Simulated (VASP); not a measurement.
# Bi (Im-3m) in VASP: single point with PBEsol+D3(BJ)

Aim: the single point of Bi with PBEsol+D3(BJ).

Everything below comes from runs of VASP 6.6.1. Logs are shortened: lines on timing, memory, paths and dates and some standing lists are left out, and cuts for length are marked.

**1. The cell of the first run**

It takes space group Im-3m (No. 229, cubic). The conventional cell has a = 3.963 Å, b = 3.963 Å, c = 3.963 Å, α = 90.00°, β = 90.00°, γ = 90.00°. Bi (site symmetry m-3m) has 14 Bi at 3.43 to 3.96 Å within 4.5 Å.

This isn't the form of Bi at room conditions, which is rhombohedral.

**2. Single point, PBEsol+D3(BJ)**

INCAR

```
SYSTEM = Bi
  ALGO = Normal
  EDIFF = 1E-6
  ENCUT = 500
  GGA = PS
  GGA_COMPAT = .FALSE.
  ISIF = 2
  ISMEAR = 0
  IVDW = 12
  LASPH = .TRUE.
  LCHARG = .FALSE.
  LREAL = .FALSE.
  LWAVE = .FALSE.
  NBANDS = 14
  NELM = 120
  PREC = Accurate
  SIGMA = 0.1
```

KPOINTS

```
k-points
0
G
  6 6 6
  0 0 0
```

POSCAR

```
Bi
1.0
   -1.9814305318      1.9814305318      1.9814305318
    1.9814305318     -1.9814305318      1.9814305318
    1.9814305318      1.9814305318     -1.9814305318
Bi
1
Direct
    0.0000000000      0.0000000000      0.0000000000
```

Potentials or basis: VASP PAW PBE potentials, release 64 (Bi_d).

Started as:

```sh
cat potpaw_PBE.64/Bi_d/POTCAR > POTCAR
mpirun -np 1 vasp_std > vasp.out
```

OUTCAR:

```text
SYSTEM = Bi
   EDIFF = 1E-6
   ENCUT = 500
   GGA = PS
   ISIF = 2
   ISMEAR = 0
   IVDW = 12
   LASPH = .TRUE.
   LREAL = .FALSE.
   NELM = 120
   PREC = Accurate
 IVDW          = 12

 ion  position               nearest neighbor table
   1  0.000  0.000  0.000-

  LATTYP: Found a body centered cubic cell.
 ALAT       =     3.9628610636

  Lattice vectors:

 A1 = (  -1.9814305318,   1.9814305318,   1.9814305318)
 A2 = (   1.9814305318,  -1.9814305318,   1.9814305318)
 A3 = (   1.9814305318,   1.9814305318,  -1.9814305318)

Analysis of symmetry for initial positions (statically):
=====================================================================
 Subroutine PRICEL returns:
 Original cell was already a primitive cell.

 Routine SETGRP: Setting up the symmetry group for a
 body centered cubic supercell.

 Subroutine GETGRP returns: Found 48 space group operations
 (whereof 48 operations were pure point group operations)
 out of a pool of 48 trial point group operations.

The static configuration has the point symmetry O_h .

Analysis of symmetry for dynamics (positions and initial velocities):
=====================================================================
 Subroutine PRICEL returns:
 Original cell was already a primitive cell.

 Routine SETGRP: Setting up the symmetry group for a
 body centered cubic supercell.

 Subroutine GETGRP returns: Found 48 space group operations
 (whereof 48 operations were pure point group operations)
 out of a pool of 48 trial point group operations.

The dynamic configuration has the point symmetry O_h .

 Subroutine INISYM returns: Found 48 space group operations
 (whereof 48 operations are pure point group operations),
 and found     1 'primitive' translations

----------------------------------------------------------------------------------------

                                     Primitive cell

  volume of cell :      31.1169

  direct lattice vectors                    reciprocal lattice vectors
    -1.981430532  1.981430532  1.981430532     0.000000000  0.252342937  0.252342937
     1.981430532 -1.981430532  1.981430532     0.252342937  0.000000000  0.252342937
     1.981430532  1.981430532 -1.981430532     0.252342937  0.252342937  0.000000000

  length of vectors
     3.431938353  3.431938353  3.431938353     0.356866804  0.356866804  0.356866804

  position of ions in fractional coordinates (direct lattice)
     0.000000000  0.000000000  0.000000000

  ion indices of the primitive-cell ions
   primitive index   ion index
                 1           1

----------------------------------------------------------------------------------------

 KPOINTS: k-points

Automatic generation of k-mesh.
 Grid dimensions read from file:
 generate k-points for:    6    6    6

 Generating k-lattice:

  Cartesian coordinates                     Fractional coordinates (reciprocal lattice)
     0.000000000  0.042057156  0.042057156     0.166666667  0.000000000  0.000000000
     0.042057156  0.000000000  0.042057156     0.000000000  0.166666667  0.000000000
     0.042057156  0.042057156  0.000000000     0.000000000  0.000000000  0.166666667

  Length of vectors
     0.059477801  0.059477801  0.059477801

  Shift w.r.t. Gamma in fractional coordinates (k-lattice)
     0.000000000  0.000000000  0.000000000

 Subroutine IBZKPT returns following result:
 ===========================================

 Found     16 irreducible k-points:

 Following reciprocal coordinates:
            Coordinates               Weight
  0.000000  0.000000  0.000000      1.000000
  0.166667  0.000000  0.000000     12.000000
  0.333333  0.000000  0.000000     12.000000
  0.500000  0.000000  0.000000      6.000000
  0.166667  0.166667  0.000000     24.000000
  0.333333  0.166667 -0.000000     48.000000
[... 8 lines left out ...]
  0.500000  0.500000  0.333333     12.000000
  0.500000  0.500000  0.500000      1.000000
   k-points           NKPTS =     16   k-points in BZ     NKDIM =     16   number of bands    NBANDS=     14
   number of dos      NEDOS =    301   number of ions     NIONS =      1
   total plane-waves  NPLWV =  21952
   dimension x,y,z NGX =    28 NGY =   28 NGZ =   28
   dimension x,y,z NGXF=    56 NGYF=   56 NGZF=   56
   ions per type =               1
   NGX,Y,Z   is equivalent  to a cutoff of  13.56, 13.56, 13.56 a.u.
   NGXF,Y,Z  is equivalent  to a cutoff of  27.13, 27.13, 27.13 a.u.
 SYSTEM =  Bi
   PREC   = accura    normal or accurate (medium, high low for compatibility)
   ISTART =      0    job   : 0-new  1-cont  2-samecut
   ICHARG =      2    charge: 1-file 2-atom 10-const
   ISPIN  =      1    spin polarized calculation?
   LNONCOLLINEAR =      F non collinear calculations
   LSORBIT =      F    spin-orbit coupling
   LASPH  =      T    aspherical Exc in radial PAW
   ENCUT  =  500.0 eV  36.75 Ry    6.06 a.u.   6.26  6.26  6.26*2*pi/ulx,y,z
   NELM   =    120;   NELMIN=  2; NELMDL= -5     # of ELM steps
   EDIFF  = 0.1E-05   stopping-criterion for ELM
   LREAL  =      F    real-space projection
   EDIFFG = 0.1E-04   stopping-criterion for IOM
   NSW    =      0    number of steps for IOM
   IBRION =     -1    ionic relax: 0-MD 1-quasi-New 2-CG
   NFREE  =      0    steps in history (QN), initial steepest desc. (CG)
   ISIF   =      2    stress and relaxation
   ISYM   =      2    0-nonsym 1-usesym 2-fastsym
   POTIM  = 0.5000    time-step for ionic-motion
   TEBEG  =    0.0;   TEEND  =   0.0 temperature during run
   PSTRESS=    0.0 pullay stress
   NELECT =      15.0000    total number of electrons
   NUPDOWN=      -1.0000    fix difference up-down
   EMIN   =  10.00;   EMAX   =-10.00  energy-range for DOS
   EFERMI =   0.00;   METHOD = LEGACY
   ISMEAR =     0;   SIGMA  =   0.10  broadening in eV -4-tet -1-fermi 0-gaus
   EFERMI_NEDOS =   21; number of points for ismear=-14 and -15
   IALGO  =     38    algorithm
   IMIX   =      4    mixing-type and parameters
     AMIX     =   0.40;   BMIX     =  1.00
     AMIX_MAG =   1.60;   BMIX_MAG =  1.00
  volume/ion in A,a.u.               =      31.12       209.99
  Fermi-wavevector in a.u.,A,eV,Ry     =   1.283630  2.425708 22.418388  1.647705
  Thomas-Fermi vector in A             =   2.415871
   LORBIT       =      0    0 simple, 1 ext, 2 COOP (PROOUT), +10 PAW based schemes
   GGA     = PS    functional components
   LHFCALC =     F    Hartree Fock is set to
   AEXX    =    0.0000 exact exchange contribution
   IVDW    =    12    specifies the selected vdW correction
   LEPSILON=     F    determine dielectric tensor
   LRPA    =     F    only Hartree local field effects (RPA)
 non-spin polarized calculation
 Gauss-broadening in eV      SIGMA  =   0.10
  energy-cutoff  :      500.00
  volume of cell :       31.12
 maximum number of plane-waves:       798
 NGX is ok and might be reduce to    28

 number of electron      14.9999994 magnetization

 Free energy of the ion-electron system (eV)
  ---------------------------------------------------
  ext. energy  EPLUGINS =         0.00000000
  ---------------------------------------------------
  free energy    TOTEN  =        -4.19505644 eV

  energy without entropy =       -4.18257913  energy(sigma->0) =       -4.18881779

 E-fermi :   7.4244     XC(G=0): -10.4384

 val. band max:        7.3818327832   @ k =   0.3333   0.1667   0.1667
 cond. band min:       7.8721251463   @ k =   0.1667   0.1667   0.1667
 fundamental gap:      0.4902923631
 Fermi energy:         7.4244395974

 k-point     1 :       0.0000    0.0000    0.0000
  band No.  band energies     occupation
      1     -15.1974      2.00000
      2     -15.1974      2.00000
      3     -15.1974      2.00000
      4     -15.0678      2.00000
      5     -15.0678      2.00000
      6      -5.7835      2.00000
      7      12.8657      0.00000
      8      12.8657      0.00000
      9      12.8657      0.00000
     10      16.8487      0.00000
     11      18.2232      0.00000
     12      18.2232      0.00000
     13      18.2232      0.00000
     14      19.4409      0.00000

 k-point     2 :       0.1667    0.0000    0.0000
  band No.  band energies     occupation
      1     -15.2074      2.00000
      2     -15.1814      2.00000
      3     -15.1450      2.00000
      4     -15.0785      2.00000
      5     -15.0698      2.00000
      6      -5.2815      2.00000
      7       9.2922      0.00000
      8      11.6287      0.00000
      9      12.4275      0.00000
     10      15.7497      0.00000
     11      16.7861      0.00000
     12      17.9508      0.00000
     13      19.1607      0.00000
     14      21.3060      0.00000

 k-point     3 :       0.3333    0.0000    0.0000
  band No.  band energies     occupation
      1     -15.2274      2.00000
      2     -15.1681      2.00000
      3     -15.0836      2.00000
      4     -15.0735      2.00000
      5     -15.0384      2.00000
      6      -3.8989      2.00000
      7       4.9004      2.00000
      8       9.9706      0.00000
      9      11.5805      0.00000
     10      14.1870      0.00000
     11      15.6796      0.00000
     12      18.9509      0.00000
     13      20.4537      0.00000
     14      24.7480      0.00000
[... 188 lines left out ...]
 k-point    15 :       0.5000    0.5000    0.3333
  band No.  band energies     occupation
      1     -15.1867      2.00000
      2     -15.1760      2.00000
      3     -15.0634      2.00000
      4     -15.0341      2.00000
      5     -14.9988      2.00000
      6      -1.3392      2.00000
      7       4.7282      2.00000
      8       6.5494      2.00000
      9       7.0898      2.00000
     10      12.4497      0.00000
     11      13.3780      0.00000
     12      21.0959      0.00000
     13      21.4346      0.00000
     14      24.7076      0.00000

 k-point    16 :       0.5000    0.5000    0.5000
  band No.  band energies     occupation
      1     -15.2086      2.00000
      2     -15.2086      2.00000
      3     -15.0036      2.00000
      4     -15.0036      2.00000
      5     -15.0036      2.00000
      6      -0.6269      2.00000
      7       5.9424      2.00000
      8       5.9424      2.00000
      9       5.9424      2.00000
     10      11.2633      0.00000
     11      11.2633      0.00000
     12      23.1302      0.00000
     13      25.3792      0.00000
     14      25.3792      0.00000

------------------------ aborting loop because EDIFF is reached ----------------------------------------

 Edisp (eV)   -0.52323

 E8    (eV) :    -0.3742

  FORCE on cell =-STRESS in cart. coord.  units (eV):
  Direction    XX          YY          ZZ          XY          YZ          ZX
  --------------------------------------------------------------------------------------
  -------------------------------------------------------------------------------------
  Total      -0.90493    -0.90493    -0.90493     0.00000    -0.00000     0.00000
  in kB     -46.59368   -46.59368   -46.59368     0.00000    -0.00000     0.00000
  external pressure =      -46.59 kB  Pullay stress =        0.00 kB

 VOLUME and BASIS-vectors are now :
 -----------------------------------------------------------------------------
  energy-cutoff  :      500.00
  volume of cell :       31.12
      direct lattice vectors                 reciprocal lattice vectors
    -1.981430532  1.981430532  1.981430532     0.000000000  0.252342937  0.252342937
     1.981430532 -1.981430532  1.981430532     0.252342937  0.000000000  0.252342937
     1.981430532  1.981430532 -1.981430532     0.252342937  0.252342937  0.000000000

 POSITION                                       TOTAL-FORCE (eV/Angst)
 -----------------------------------------------------------------------------------
      0.00000      0.00000      0.00000        -0.000000      0.000000     -0.000000
 -----------------------------------------------------------------------------------
    total drift:                               -0.000000     -0.000000     -0.000000

  FREE ENERGIE OF THE ION-ELECTRON SYSTEM (eV)
  ---------------------------------------------------
  free  energy   TOTEN  =        -4.7182889459 eV

  energy  without entropy=       -4.7058116407  energy(sigma->0) =       -4.71205029
```

It took 6 s on 1 thread of Intel Xeon 8481C, shared host; peak memory 0.16 GiB.

What came out:

```yaml
Free_energy: -4.7183 eV
Pressure: -4.7 GPa
Band_gap_on_the_k_mesh: zero (an odd number of electrons rules out a gap without spin polarisation)
Dispersion_energy_per_atom: -0.523 eV
```

Caveat: the k points lie up to 0.37 Å⁻¹ apart, too coarse for converged energies and pressures of a metal; the PAW data sets were made with another functional, which shifts forces and pressure a little; spin-orbit coupling is left out, which moves the levels of the heavy elements.

The gap in the log of VASP goes by the Fermi energy; the results here count the filled bands.